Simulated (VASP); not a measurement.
**RbSbCl3: single point with PBE**

RbSbCl3:

```xyz
5
Lattice="5.5502 0.0000 0.0000 0.0000 5.5502 0.0000 0.0000 0.0000 5.5502" Properties=species:S:1:pos:R:3 pbc="T T T"
Rb    0.0000    0.0000    0.0000
Sb    2.7751    2.7751    2.7751
Cl    0.0000    2.7751    2.7751
Cl    2.7751    0.0000    2.7751
Cl    2.7751    2.7751    0.0000
```

```
Program                : VASP 6.6.1
Task                   : single point
Functional             : PBE
Potentials or basis    : VASP PAW PBE potentials, release 64 (Rb_sv, Sb, Cl)
Cutoff                 : 500 eV
k mesh                 : 4 × 4 × 4
Occupations            : fermi-dirac, width 0.1 eV
Spin                   : no spin polarisation
Dipole correction      : no
Further INCAR settings : ALGO = Normal; EDIFF = 1e-06; NBANDS = 26
```

```json
{
  "Pressure": "-0.1 GPa",
  "Band gap on the k mesh": "zero (an odd number of electrons rules out a gap without spin polarisation)"
}
```

Levels at points of the mesh, in eV from the Fermi level:
| k point | band 13 | band 14 | band 15 | band 16 | band 17 | band 18 | band 19 | band 20 | band 21 | band 22 |
| --- | --- | --- | --- | --- | --- | --- | --- | --- | --- | --- |
| (0.00, 0.00, 0.00) | -3.75 | -3.75 | -3.70 | -3.70 | -3.70 | 1.90 | 3.54 | 3.54 | 3.54 | 3.81 |
| (0.50, 0.00, 0.00) | -3.94 | -3.85 | -3.75 | -3.75 | -3.21 | 0.30 | 3.12 | 3.12 | 3.39 | 4.12 |
| (0.50, 0.50, 0.00) | -4.10 | -3.97 | -3.97 | -3.32 | -2.30 | -0.11 | -0.11 | 2.76 | 4.28 | 4.99 |
| (0.50, 0.50, 0.50) | -4.27 | -3.31 | -3.31 | -3.31 | -1.42 | -0.59 | -0.59 | -0.59 | 3.45 | 4.89 |

Run time: 49 s on 1 thread of Intel(R) Xeon(R) Processor (Emerald Rapids) (shared host), peak memory 0.25 GiB.

Caveat: spin-orbit coupling is left out, which moves the levels of the heavy elements; an odd number of electrons without spin polarisation forces a metal; a magnetic or distorted state may lie lower.
